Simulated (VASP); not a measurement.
Crystal: V.

```
V
1.0
    -1.51329    1.51329    1.51329
     1.51329   -1.51329    1.51329
     1.51329    1.51329   -1.51329
V
1
Cartesian
  0.0000 0.0000 0.0000
```

Base run:

* Program: VASP 6.6.1
* Functional: PBE
* Potentials or basis: VASP PAW PBE potentials, release 64 (V_sv)
* Cutoff: 500 eV
* k mesh: 12 × 12 × 12
* Occupations: fermi-dirac, width 0.1 eV
* Spin: collinear spin, ferromagnetic start
* Starting moments: [0.2] μB

Its results: pressure -4.6 GPa.

Problem. After a change of settings the same cell gave: pressure 0.6 GPa; site moments V +0.86 μB. Which change was it?
A. moments at the start from [0.2] to [0.75]; fixed moment from none to 0.75 μB
B. moments at the start from [0.2] to [1.05]; fixed moment from none to 1.05 μB
C. moments at the start from [0.2] to [0.45]; fixed moment from none to 0.45 μB

Solution. B.

Caveats: the cell stands under tension (at least some runs); the total moment is fixed, so each spin has its own Fermi level and the state may be an excited one (at least some runs).

Timing: 5 timed runs behind this (PBE single point) took 10 to 44 s of wall time each (median 24 s), on one MPI rank of Intel Xeon (Emerald Rapids) or Intel Xeon 8481C. Launch command: `mpirun -np 1 vasp_std > vasp.out`. The hosts were shared with other jobs, which can slow a run.
